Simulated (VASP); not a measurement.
# La2O3 in VASP: single point with PBE

Aim: the single point of La2O3 with PBE.

Program: VASP 6.6.1. These are calculated values, not measurements. Logs are shortened: lines on timing, memory, paths and dates and some standing lists are left out, and cuts for length are marked.

## 1. The cell of the first run

The cell holds a slab with vacuum, 5 atoms: a = 3.952 Å, b = 3.952 Å, c = 19.687 Å, α = 90.00°, β = 90.00°, γ = 120.00°.

## 2. Single point, PBE

Input file INCAR:

```
ALGO = Normal
DIPOL = 0.5 0.5 0.420
EDIFF = 1E-6
ENCUT = 520
GGA = PE
GGA_COMPAT = F
IDIPOL = 3
ISIF = 2
ISMEAR = 0
LASPH = T
LCHARG = F
LDIPOL = T
LMAXMIX = 6
LREAL = F
LWAVE = F
NBANDS = 28
NELM = 200
NELMDL = -8
PREC = Accurate
SIGMA = 0.05
```

Input file KPOINTS:

```
k-points
0
Gamma
  12 12 1
```

Input file POSCAR:

```
La2O3
1.0
    3.9524619085      0.0000000000      0.0000000000
   -1.9762309542      3.4229324203      0.0000000000
    0.0000000000      0.0000000000     19.6870244682
O La
3 2
Direct
    0.3333333333      0.6666666667      0.3115579674
    0.0000000000      0.0000000000      0.4215096685
    0.6666666667      0.3333333333      0.5278925734
    0.6666666667      0.3333333333      0.3427345888
    0.3333333333      0.6666666667      0.4974202222
```

Potentials or basis: VASP PAW PBE potentials, release 64 (O, La).

Command:

```sh
> cat potpaw_PBE.64/O/POTCAR potpaw_PBE.64/La/POTCAR > POTCAR
> mpirun -np 1 vasp_std > vasp.out
```

OUTCAR:

```text
EDIFF = 1E-6
   ENCUT = 520
   GGA = PE
   ISIF = 2
   ISMEAR = 0
   LASPH = T
   LREAL = F
   NELM = 200
   NELMDL = -8
   PREC = Accurate

 ion  position               nearest neighbor table
   1  0.333  0.667  0.312-   4 2.36   4 2.36   4 2.36
   2  0.000  0.000  0.422-   5 2.73   5 2.73   5 2.73   4 2.76   4 2.76   4 2.76
   3  0.667  0.333  0.528-   5 2.36   5 2.36   5 2.36
   4  0.667  0.333  0.343-   1 2.36   1 2.36   1 2.36   2 2.76   2 2.76   2 2.76
   5  0.333  0.667  0.497-   3 2.36   3 2.36   3 2.36   2 2.73   2 2.73   2 2.73

  LATTYP: Found a hexagonal cell.
 ALAT       =     3.9524619085
 C/A-ratio  =     4.9809523593

  Lattice vectors:

 A1 = (   3.9524619085,   0.0000000000,   0.0000000000)
 A2 = (  -1.9762309542,   3.4229324203,   0.0000000000)
 A3 = (   0.0000000000,   0.0000000000,  19.6870244682)

Analysis of symmetry for initial positions (statically):
=====================================================================
 Subroutine PRICEL returns:
 Original cell was already a primitive cell.

 Routine SETGRP: Setting up the symmetry group for a
 hexagonal supercell.

 Subroutine GETGRP returns: Found  6 space group operations
 (whereof  6 operations were pure point group operations)
 out of a pool of 24 trial point group operations.

The static configuration has the point symmetry C_3v.

Analysis of symmetry for dynamics (positions and initial velocities):
=====================================================================
 Subroutine PRICEL returns:
 Original cell was already a primitive cell.

 Routine SETGRP: Setting up the symmetry group for a
 hexagonal supercell.

 Subroutine GETGRP returns: Found  6 space group operations
 (whereof  6 operations were pure point group operations)
 out of a pool of 24 trial point group operations.

The dynamic configuration has the point symmetry C_3v.

 Subroutine INISYM returns: Found  6 space group operations
 (whereof  6 operations are pure point group operations),
 and found     1 'primitive' translations

----------------------------------------------------------------------------------------

                                     Primitive cell

  volume of cell :     266.3460

  direct lattice vectors                    reciprocal lattice vectors
     3.952461909  0.000000000  0.000000000     0.253006866  0.146073582  0.000000000
    -1.976230954  3.422932420  0.000000000     0.000000000  0.292147164  0.000000000
     0.000000000  0.000000000 19.687024468     0.000000000  0.000000000  0.050794878

  length of vectors
     3.952461909  3.952461909 19.687024468     0.292147164  0.292147164  0.050794878

  position of ions in fractional coordinates (direct lattice)
     0.333333333  0.666666667  0.311557967
     0.000000000  0.000000000  0.421509669
     0.666666667  0.333333333  0.527892573
     0.666666667  0.333333333  0.342734589
     0.333333333  0.666666667  0.497420222

  ion indices of the primitive-cell ions
   primitive index   ion index
                 1           1
                 2           2
                 3           3
                 4           4
                 5           5

----------------------------------------------------------------------------------------

 KPOINTS: k-points

Automatic generation of k-mesh.
 Grid dimensions read from file:
 generate k-points for:   12   12    1

 Generating k-lattice:

  Cartesian coordinates                     Fractional coordinates (reciprocal lattice)
     0.021083905  0.012172799  0.000000000     0.083333333  0.000000000  0.000000000
     0.000000000  0.024345597  0.000000000     0.000000000  0.083333333  0.000000000
     0.000000000  0.000000000  0.050794878     0.000000000  0.000000000  1.000000000

  Length of vectors
     0.024345597  0.024345597  0.050794878

  Shift w.r.t. Gamma in fractional coordinates (k-lattice)
     0.000000000  0.000000000  0.000000000

 Subroutine IBZKPT returns following result:
 ===========================================

 Found     19 irreducible k-points:

 Following reciprocal coordinates:
            Coordinates               Weight
  0.000000  0.000000  0.000000      1.000000
  0.083333 -0.000000  0.000000      6.000000
  0.166667 -0.000000  0.000000      6.000000
  0.250000 -0.000000  0.000000      6.000000
  0.333333  0.000000  0.000000      6.000000
  0.416667 -0.000000  0.000000      6.000000
[... 11 lines left out ...]
  0.333333  0.250000  0.000000     12.000000
  0.333333  0.333333  0.000000      2.000000
   k-points           NKPTS =     19   k-points in BZ     NKDIM =     19   number of bands    NBANDS=     28
   number of dos      NEDOS =    301   number of ions     NIONS =      5
   total plane-waves  NPLWV = 135000
   dimension x,y,z NGX =    30 NGY =   30 NGZ =  150
   dimension x,y,z NGXF=    60 NGYF=   60 NGZF=  300
   ions per type =               3   2
   NGX,Y,Z   is equivalent  to a cutoff of  12.62, 12.62, 12.67 a.u.
   NGXF,Y,Z  is equivalent  to a cutoff of  25.24, 25.24, 25.33 a.u.
 SYSTEM =  unknown system
   PREC   = accura    normal or accurate (medium, high low for compatibility)
   ISTART =      0    job   : 0-new  1-cont  2-samecut
   ICHARG =      2    charge: 1-file 2-atom 10-const
   ISPIN  =      1    spin polarized calculation?
   LNONCOLLINEAR =      F non collinear calculations
   LSORBIT =      F    spin-orbit coupling
   LASPH  =      T    aspherical Exc in radial PAW
   ENCUT  =  520.0 eV  38.22 Ry    6.18 a.u.   7.35  7.35 36.60*2*pi/ulx,y,z
   NELM   =    200;   NELMIN=  2; NELMDL= -8     # of ELM steps
   EDIFF  = 0.1E-05   stopping-criterion for ELM
   LREAL  =      F    real-space projection
[... 7 lines left out ...]
   TEBEG  =    0.0;   TEEND  =   0.0 temperature during run
   PSTRESS=    0.0 pullay stress
   NELECT =      40.0000    total number of electrons
   NUPDOWN=      -1.0000    fix difference up-down
   EMIN   =  10.00;   EMAX   =-10.00  energy-range for DOS
   EFERMI =   0.00;   METHOD = LEGACY
   ISMEAR =     0;   SIGMA  =   0.05  broadening in eV -4-tet -1-fermi 0-gaus
   EFERMI_NEDOS =   21; number of points for ismear=-14 and -15
   IALGO  =     38    algorithm
   IMIX   =      4    mixing-type and parameters
     AMIX     =   0.40;   BMIX     =  1.00
     AMIX_MAG =   1.60;   BMIX_MAG =  1.00
  volume/ion in A,a.u.               =      53.27       359.48
  Fermi-wavevector in a.u.,A,eV,Ry     =   0.870187  1.644416 10.302687  0.757226
  Thomas-Fermi vector in A             =   1.989117
   LORBIT       =      0    0 simple, 1 ext, 2 COOP (PROOUT), +10 PAW based schemes
   GGA     = PE    functional components
   LHFCALC =     F    Hartree Fock is set to
   AEXX    =    0.0000 exact exchange contribution
   IVDW    =     0    specifies the selected vdW correction
   LEPSILON=     F    determine dielectric tensor
   LRPA    =     F    only Hartree local field effects (RPA)
 non-spin polarized calculation
 Gauss-broadening in eV      SIGMA  =   0.05
  energy-cutoff  :      520.00
  volume of cell :      266.35
 maximum number of plane-waves:      7255
 NGX is ok and might be reduce to    30
   NGX = 15   NGY = 15   NGZ = 73

 dipolmoment           0.000000      0.000000     -0.000000 electrons x Angstroem

 number of electron      39.9999994 magnetization

 dipolmoment           0.000000      0.000000      0.007887 electrons x Angstroem

 Free energy of the ion-electron system (eV)
  ---------------------------------------------------
  ext. energy  EPLUGINS =         0.00000000
  ---------------------------------------------------
  free energy    TOTEN  =       -40.71885825 eV

  energy without entropy =      -40.71885825  energy(sigma->0) =      -40.71885825

 E-fermi :  -1.7631     XC(G=0):  -3.9279

 val. band max:       -1.9813286786   @ k =   0.2500   0.2500   0.0000
 cond. band min:       1.7941469208   @ k =   0.0000   0.0000   0.0000
 fundamental gap:      3.7754755994
 Fermi energy:        -1.7631491567

 k-point     1 :       0.0000    0.0000    0.0000
  band No.  band energies     occupation
      1     -32.0198      2.00000
      2     -31.8158      2.00000
      3     -17.8276      2.00000
      4     -17.4722      2.00000
      5     -17.1259      2.00000
      6     -15.4088      2.00000
[... 20 lines left out ...]
     27       3.1005      0.00000
     28       3.1007      0.00000

 k-point     2 :       0.0833   -0.0000    0.0000
  band No.  band energies     occupation
      1     -32.0114      2.00000
      2     -31.8087      2.00000
      3     -17.8067      2.00000
      4     -17.5774      2.00000
      5     -17.3085      2.00000
      6     -15.4432      2.00000
[... 20 lines left out ...]
     27       3.0975      0.00000
     28       3.1149      0.00000

 k-point     3 :       0.1667   -0.0000    0.0000
  band No.  band energies     occupation
      1     -31.9885      2.00000
      2     -31.7889      2.00000
      3     -17.9191      2.00000
      4     -17.7491      2.00000
      5     -17.5991      2.00000
      6     -15.5092      2.00000
[... 20 lines left out ...]
     27       3.0892      0.00000
     28       3.1620      0.00000

 k-point     4 :       0.2500   -0.0000    0.0000
  band No.  band energies     occupation
      1     -31.9569      2.00000
      2     -31.7618      2.00000
      3     -18.2687      2.00000
      4     -18.0895      2.00000
      5     -17.4928      2.00000
      6     -15.5592      2.00000
[... 423 lines left out ...]
     27       3.0752      0.00000
     28       3.1096      0.00000

 k-point    18 :       0.3333    0.2500    0.0000
  band No.  band energies     occupation
      1     -31.8806      2.00000
      2     -31.6962      2.00000
      3     -18.7981      2.00000
      4     -18.6501      2.00000
      5     -17.5947      2.00000
      6     -15.8564      2.00000
[... 20 lines left out ...]
     27       3.0723      0.00000
     28       3.1033      0.00000

 k-point    19 :       0.3333    0.3333    0.0000
  band No.  band energies     occupation
      1     -31.8763      2.00000
      2     -31.6925      2.00000
      3     -18.8029      2.00000
      4     -18.6570      2.00000
      5     -17.6788      2.00000
      6     -15.8487      2.00000
[... 20 lines left out ...]
     27       3.0588      0.00000
     28       3.1068      0.00000

------------------------ aborting loop because EDIFF is reached ----------------------------------------

 vacuum level on the upper side and lower side of the slab       (xc-potential included)        -0.078        -0.184

  FORCE on cell =-STRESS in cart. coord.  units (eV):
  Direction    XX          YY          ZZ          XY          YZ          ZX
  --------------------------------------------------------------------------------------
  -------------------------------------------------------------------------------------
  Total       -5.4189073     -5.4189073     -0.1340665     -0.0000000      0.0000000      0.0000000
  in kB      -32.5968927    -32.5968927     -0.8064637     -0.0000000      0.0000000      0.0000000
  external PRESSURE =     -22.0000830 kB  Pullay stress =       0.0000000 kB

 VOLUME and BASIS-vectors are now :
 -----------------------------------------------------------------------------
  energy-cutoff  :      520.00
  volume of cell :      266.35
      direct lattice vectors                 reciprocal lattice vectors
     3.952461909  0.000000000  0.000000000     0.253006866  0.146073582  0.000000000
    -1.976230954  3.422932420  0.000000000     0.000000000  0.292147164  0.000000000
     0.000000000  0.000000000 19.687024468     0.000000000  0.000000000  0.050794878

 POSITION                                       TOTAL-FORCE (eV/Angst)
 -----------------------------------------------------------------------------------
     -0.00000      2.28195      6.13365        -0.000000      0.000000      0.028901
      0.00000      0.00000      8.29827        -0.000000      0.000000     -0.238323
      1.97623      1.14098     10.39263         0.000000     -0.000000      0.065914
      1.97623      1.14098      6.74742        -0.000000     -0.000000      0.114018
     -0.00000      2.28195      9.79272         0.000000     -0.000000      0.029489
 -----------------------------------------------------------------------------------
    total drift:                                0.000000      0.000000     -0.000105

  FREE ENERGIE OF THE ION-ELECTRON SYSTEM (eV)
  ---------------------------------------------------
  free  energy   TOTEN  =       -40.7188582481 eV

  energy  without entropy=      -40.7188582481  energy(sigma->0) =      -40.71885825

 vacuum level on the upper side and lower side of the slab         3.500         3.390
```

It took 9.9 min on 1 thread of Intel Xeon 8481C, shared host; peak memory 0.42 GiB.

Results:

```yaml
Free_energy: -40.7189 eV
Largest_force: 0.238 eV/Å
Band_gap_on_the_k_mesh: 3.78 eV (least direct gap 3.88 eV)
```

Forces on the atoms (eV/Å):
```
O    0.000  0.000  0.029
O    0.000  0.000 -0.238
O    0.000  0.000  0.066
La   0.000  0.000  0.114
La   0.000  0.000  0.029
```

Caveat: spin-orbit coupling is left out, which moves the levels of the heavy elements.
